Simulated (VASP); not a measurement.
# Ca2MgN2 in VASP: settings compared

The runs below take Ca2MgN2 through single point, relaxation of cell and atoms, with PBE, BLYP.

All numbers are computed with VASP 6.6.1; they aren't measurements. Logs are shortened: lines on timing, memory, paths and dates and some standing lists are left out, and cuts for length are marked.

## 1. The cell of the first run

It takes space group C2/m (No. 12, monoclinic). Conventional cell: a = 6.211 Å, b = 3.597 Å, c = 8.231 Å, α = 90.00°, β = 90.08°, γ = 90.00°. Within 3.1 Å of Ca (site symmetry m) lie 3 N at 2.29 Å and 3 Mg at 3.07 Å. Within 3.2 Å of Mg (site symmetry 2/m) lie 6 N at 2.44 to 2.45 Å and 6 Ca at 3.07 Å. N (site symmetry m) has 3 Ca at 2.29 Å and 3 Mg at 2.44 to 2.45 Å within 3.0 Å.

## 2. Single point, PBE

The input, INCAR:

```
PREC     = Accurate       # precision mode
ENCUT    = 600            # plane-wave cutoff, eV
EDIFF    = 1E-6           # SCF threshold, eV
ISMEAR   = -1             # smearing method
SIGMA    = 0.2585199978643553 # smearing width, eV
LREAL    = False          # projectors in reciprocal space
LASPH    = True           # aspherical terms in the spheres
NELM     = 120            # most SCF steps
ALGO     = Normal         # electronic algorithm
ISIF     = 2              # what is computed and relaxed
LWAVE    = False          # write WAVECAR
LCHARG   = True           # write CHGCAR
GGA      = PE             # functional
LELF     = True           # ELF
LVHAR    = True         
NBANDS   = 24             # bands
GGA_COMPAT= False
```

The input, KPOINTS:

```
Automatic mesh
0
Gamma
  4 4 1
  0.5 0.5 0
```

The input, POSCAR:

```
Ca2MgN2
1.0
    3.1055337007     -1.7987363718      0.0000000000
    3.1055337007      1.7987363718      0.0000000000
   -0.0119057446      0.0000000000      8.2309665291
Ca Mg N
2 1 2
Direct
    0.6662775000      0.6662775000      0.2755630000
    0.3337225000      0.3337225000      0.7244370000
    0.0000000000      0.0000000000      0.0000000000
    0.6677860000      0.6677860000      0.8416470000
    0.3322140000      0.3322140000      0.1583530000
```

Potentials or basis: VASP PAW PBE potentials, release 64 (Ca_sv, Mg, N).

On the command line:

```bash
$ cat potpaw_PBE.64/Ca_sv/POTCAR potpaw_PBE.64/Mg/POTCAR potpaw_PBE.64/N/POTCAR > POTCAR
$ mpirun -np 1 vasp_std > vasp.out
```

OUTCAR:

```text
PREC = Accurate
   ENCUT = 600
   EDIFF = 1E-6
   ISMEAR = -1
   LREAL = False
   LASPH = True
   NELM = 120
   ISIF = 2
   GGA = PE

 ion  position               nearest neighbor table
   1  0.666  0.666  0.276-   5 2.29   5 2.29   5 2.29   3 3.07   3 3.07   3 3.07
   2  0.334  0.334  0.724-   4 2.29   4 2.29   4 2.29   3 3.07   3 3.07   3 3.07
   3  0.000  0.000  0.000-   4 2.44   5 2.44   4 2.45   4 2.45   5 2.45   5 2.45   2 3.07   1 3.07
                             2 3.07   1 3.07   1 3.07   2 3.07
   4  0.668  0.668  0.842-   2 2.29   2 2.29   2 2.29   3 2.44   3 2.45   3 2.45
   5  0.332  0.332  0.158-   1 2.29   1 2.29   1 2.29   3 2.44   3 2.45   3 2.45

  LATTYP: Found a base centered monoclinic cell.
 ALAT       =     6.2110674014
 B/A-ratio  =     0.5792036233
 C/A-ratio  =     1.3252110479
 COS(beta)  =    -0.0014464561

  Lattice vectors:

 A1 = (   3.1055337007,  -1.7987363718,   0.0000000000)
 A2 = (   3.1055337007,   1.7987363718,   0.0000000000)
 A3 = (  -0.0119057446,   0.0000000000,   8.2309665291)

Analysis of symmetry for initial positions (statically):
=====================================================================
 Subroutine PRICEL returns:
 Original cell was already a primitive cell.

 Routine SETGRP: Setting up the symmetry group for a
 base centered monoclinic supercell.

 Subroutine GETGRP returns: Found  4 space group operations
 (whereof  4 operations were pure point group operations)
 out of a pool of  4 trial point group operations.

The static configuration has the point symmetry C_2h.

Analysis of symmetry for dynamics (positions and initial velocities):
=====================================================================
 Subroutine PRICEL returns:
 Original cell was already a primitive cell.

 Routine SETGRP: Setting up the symmetry group for a
 base centered monoclinic supercell.

 Subroutine GETGRP returns: Found  4 space group operations
 (whereof  4 operations were pure point group operations)
 out of a pool of  4 trial point group operations.

The dynamic configuration has the point symmetry C_2h.

 Subroutine INISYM returns: Found  4 space group operations
 (whereof  4 operations are pure point group operations),
 and found     1 'primitive' translations

----------------------------------------------------------------------------------------

                                     Primitive cell

  volume of cell :      91.9570

  direct lattice vectors                    reciprocal lattice vectors
     3.105533701 -1.798736372  0.000000000     0.161002922 -0.277972919  0.000232884
     3.105533701  1.798736372  0.000000000     0.161002922  0.277972919  0.000232884
    -0.011905745  0.000000000  8.230966529     0.000000000  0.000000000  0.121492415

  length of vectors
     3.588842725  3.588842725  8.230975140     0.321233465  0.321233465  0.121492415

  position of ions in fractional coordinates (direct lattice)
     0.666277500  0.666277500  0.275563000
     0.333722500  0.333722500  0.724437000
     0.000000000  0.000000000  0.000000000
     0.667786000  0.667786000  0.841647000
     0.332214000  0.332214000  0.158353000

  ion indices of the primitive-cell ions
   primitive index   ion index
                 1           1
                 2           2
                 3           3
                 4           4
                 5           5

----------------------------------------------------------------------------------------

 KPOINTS: Automatic mesh

Automatic generation of k-mesh.
 Grid dimensions read from file:
 generate k-points for:    4    4    1

 Generating k-lattice:

  Cartesian coordinates                     Fractional coordinates (reciprocal lattice)
     0.040250730 -0.069493230  0.000058221     0.250000000  0.000000000  0.000000000
     0.040250730  0.069493230  0.000058221     0.000000000  0.250000000  0.000000000
     0.000000000  0.000000000  0.121492415     0.000000000  0.000000000  1.000000000

  Length of vectors
     0.080308366  0.080308366  0.121492415

  Shift w.r.t. Gamma in fractional coordinates (k-lattice)
     0.500000000  0.500000000  0.000000000

 Subroutine IBZKPT returns following result:
 ===========================================

 Found      6 irreducible k-points:

 Following reciprocal coordinates:
            Coordinates               Weight
  0.125000  0.125000  0.000000      2.000000
  0.375000  0.125000  0.000000      4.000000
 -0.375000  0.125000  0.000000      4.000000
 -0.125000  0.125000  0.000000      2.000000
  0.375000  0.375000  0.000000      2.000000
 -0.375000  0.375000  0.000000      2.000000
   k-points           NKPTS =      6   k-points in BZ     NKDIM =      6   number of bands    NBANDS=     24
   number of dos      NEDOS =    301   number of ions     NIONS =      5
   total plane-waves  NPLWV =  63000
   dimension x,y,z NGX =    30 NGY =   30 NGZ =   70
   dimension x,y,z NGXF=    60 NGYF=   60 NGZF=  140
   ions per type =               2   1   2
   NGX,Y,Z   is equivalent  to a cutoff of  13.90, 13.90, 14.14 a.u.
   NGXF,Y,Z  is equivalent  to a cutoff of  27.79, 27.79, 28.28 a.u.
 SYSTEM =  unknown system
   PREC   = accura    normal or accurate (medium, high low for compatibility)
   ISTART =      0    job   : 0-new  1-cont  2-samecut
   ICHARG =      2    charge: 1-file 2-atom 10-const
   ISPIN  =      1    spin polarized calculation?
   LNONCOLLINEAR =      F non collinear calculations
   LSORBIT =      F    spin-orbit coupling
   LASPH  =      T    aspherical Exc in radial PAW
   ENCUT  =  600.0 eV  44.10 Ry    6.64 a.u.   7.17  7.17 16.44*2*pi/ulx,y,z
   NELM   =    120;   NELMIN=  2; NELMDL= -5     # of ELM steps
   EDIFF  = 0.1E-05   stopping-criterion for ELM
   LREAL  =      F    real-space projection
   EDIFFG = 0.1E-04   stopping-criterion for IOM
   NSW    =      0    number of steps for IOM
   IBRION =     -1    ionic relax: 0-MD 1-quasi-New 2-CG
   NFREE  =      0    steps in history (QN), initial steepest desc. (CG)
   ISIF   =      2    stress and relaxation
   ISYM   =      2    0-nonsym 1-usesym 2-fastsym
   POTIM  = 0.5000    time-step for ionic-motion
   TEBEG  =    0.0;   TEEND  =   0.0 temperature during run
   PSTRESS=    0.0 pullay stress
   NELECT =      32.0000    total number of electrons
   NUPDOWN=      -1.0000    fix difference up-down
   EMIN   =  10.00;   EMAX   =-10.00  energy-range for DOS
   EFERMI =   0.00;   METHOD = LEGACY
   ISMEAR =    -1;   SIGMA  =   0.26  broadening in eV -4-tet -1-fermi 0-gaus
   EFERMI_NEDOS =   21; number of points for ismear=-14 and -15
   IALGO  =     38    algorithm
   IMIX   =      4    mixing-type and parameters
     AMIX     =   0.40;   BMIX     =  1.00
     AMIX_MAG =   1.60;   BMIX_MAG =  1.00
  volume/ion in A,a.u.               =      18.39       124.11
  Fermi-wavevector in a.u.,A,eV,Ry     =   1.151498  2.176016 18.040622  1.325948
  Thomas-Fermi vector in A             =   2.288156
   LORBIT       =      0    0 simple, 1 ext, 2 COOP (PROOUT), +10 PAW based schemes
   GGA     = PE    functional components
   LHFCALC =     F    Hartree Fock is set to
   AEXX    =    0.0000 exact exchange contribution
   IVDW    =     0    specifies the selected vdW correction
   LEPSILON=     F    determine dielectric tensor
   LRPA    =     F    only Hartree local field effects (RPA)
 non-spin polarized calculation
  energy-cutoff  :      600.00
  volume of cell :       91.96
 maximum number of plane-waves:      3089
 NGX is ok and might be reduce to    30
   NGX = 15   NGY = 15   NGZ = 33

 number of electron      32.0000001 magnetization

 Free energy of the ion-electron system (eV)
  ---------------------------------------------------
  ext. energy  EPLUGINS =         0.00000000
  ---------------------------------------------------
  free energy    TOTEN  =       -24.86872511 eV

  energy without entropy =      -24.41486226  energy(sigma->0) =      -24.64179369

 E-fermi :   2.5699     XC(G=0):  -9.1359

 val. band max:        2.1836918691   @ k =   0.1250   0.1250   0.0000
 cond. band min:       2.6222401380   @ k =  -0.1250   0.1250   0.0000
 fundamental gap:      0.4385482689
 Fermi energy:         2.5699380235

 k-point     1 :       0.1250    0.1250    0.0000
  band No.  band energies     occupation
      1     -36.6318      2.00000
      2     -36.6288      2.00000
      3     -17.9495      2.00000
      4     -17.8899      2.00000
      5     -17.6181      2.00000
      6     -17.6164      2.00000
[... 16 lines left out ...]
     23       8.0755      0.00000
     24       8.1519      0.00000

 k-point     2 :       0.3750    0.1250    0.0000
  band No.  band energies     occupation
      1     -36.6089      2.00000
      2     -36.6071      2.00000
      3     -17.9090      2.00000
      4     -17.8990      2.00000
      5     -17.8301      2.00000
      6     -17.8028      2.00000
[... 16 lines left out ...]
     23       8.3178      0.00000
     24       8.8820      0.00000

 k-point     3 :      -0.3750    0.1250    0.0000
  band No.  band energies     occupation
      1     -36.5994      2.00000
      2     -36.5984      2.00000
      3     -17.9600      2.00000
      4     -17.9524      2.00000
      5     -17.8431      2.00000
      6     -17.8206      2.00000
[... 16 lines left out ...]
     23       8.2586      0.00000
     24       9.0167      0.00000

 k-point     4 :      -0.1250    0.1250    0.0000
  band No.  band energies     occupation
      1     -36.6225      2.00000
      2     -36.6199      2.00000
      3     -17.9277      2.00000
      4     -17.8819      2.00000
      5     -17.7142      2.00000
      6     -17.7080      2.00000
[... 16 lines left out ...]
     23       8.2074      0.00000
     24       8.4152      0.00000

 k-point     5 :       0.3750    0.3750    0.0000
  band No.  band energies     occupation
      1     -36.6046      2.00000
      2     -36.6031      2.00000
      3     -17.9422      2.00000
      4     -17.9355      2.00000
      5     -17.8509      2.00000
      6     -17.8188      2.00000
[... 16 lines left out ...]
     23       8.6563      0.00000
     24       8.7458      0.00000

 k-point     6 :      -0.3750    0.3750    0.0000
  band No.  band energies     occupation
      1     -36.5950      2.00000
      2     -36.5945      2.00000
      3     -17.9274      2.00000
      4     -17.9230      2.00000
      5     -17.8302      2.00000
      6     -17.8210      2.00000
[... 16 lines left out ...]
     23       8.2688      0.00000
     24       8.9874      0.00000

------------------------ aborting loop because EDIFF is reached ----------------------------------------

  FORCE on cell =-STRESS in cart. coord.  units (eV):
  Direction    XX          YY          ZZ          XY          YZ          ZX
  --------------------------------------------------------------------------------------
  -------------------------------------------------------------------------------------
  Total       -0.6343023     -0.6319582      1.2121053      0.0000000      0.0000000      0.0094444
  in kB      -11.0515273    -11.0106850     21.1186582      0.0000000      0.0000000      0.1645504
  external PRESSURE =      -0.3145180 kB  Pullay stress =       0.0000000 kB

 VOLUME and BASIS-vectors are now :
 -----------------------------------------------------------------------------
  energy-cutoff  :      600.00
  volume of cell :       91.96
      direct lattice vectors                 reciprocal lattice vectors
     3.105533701 -1.798736372  0.000000000     0.161002922 -0.277972919  0.000232884
     3.105533701  1.798736372  0.000000000     0.161002922  0.277972919  0.000232884
    -0.011905745  0.000000000  8.230966529     0.000000000  0.000000000  0.121492415

 POSITION                                       TOTAL-FORCE (eV/Angst)
 -----------------------------------------------------------------------------------
      4.13501      0.00000      2.26815         0.006614      0.000000      0.217933
      2.06415      0.00000      5.96282        -0.006614      0.000000     -0.217933
      0.00000      0.00000      0.00000         0.000000      0.000000     -0.000000
      4.13764      0.00000      6.92757         0.002433      0.000000      0.281395
      2.06152      0.00000      1.30340        -0.002433      0.000000     -0.281395
 -----------------------------------------------------------------------------------
    total drift:                                0.000000     -0.000000      0.000000

  FREE ENERGIE OF THE ION-ELECTRON SYSTEM (eV)
  ---------------------------------------------------
  free  energy   TOTEN  =       -24.8687251142 eV

  energy  without entropy=      -24.4148622562  energy(sigma->0) =      -24.64179369
```

Run time: 32 s. Hardware: 1 thread of Intel Xeon Platinum 8259CL at 2.50GHz (Skylake/Cascade Lake), shared host; peak memory 0.24 GiB.

Results:

```
Free energy            : -24.8687 eV
Pressure               : 0.0 GPa
Largest force          : 0.281 eV/Å
Band gap on the k mesh : 0.02 eV (least direct gap 0.41 eV)
```

Forces in eV/Å, atoms in the order of the input:
```
Ca   0.007  0.000  0.218
Ca  -0.007  0.000 -0.218
Mg   0.000  0.000  0.000
N    0.002  0.000  0.281
N   -0.002  0.000 -0.281
```

Levels at points of the mesh, in eV from the valence-band top:
| k point | band 14 | band 15 | band 16 | band 17 | band 18 | band 19 |
| --- | --- | --- | --- | --- | --- | --- |
| (0.12, 0.12, 0.00) | -0.72 | -0.42 | -0.39 | 0.02 | 4.49 | 4.63 |

Caveat: the k points lie up to 0.76 Å⁻¹ apart; the smearing spreads over this small gap; so wide a smearing shifts energies and pressures; semilocal functionals underestimate gaps, and a narrow one can read as zero; a shifted mesh leaves out Γ, where band edges can lie. A k mesh can miss the band edges.

[end of part 1 of 3]

The gap in the log of VASP goes by the Fermi energy; the results here count the filled bands.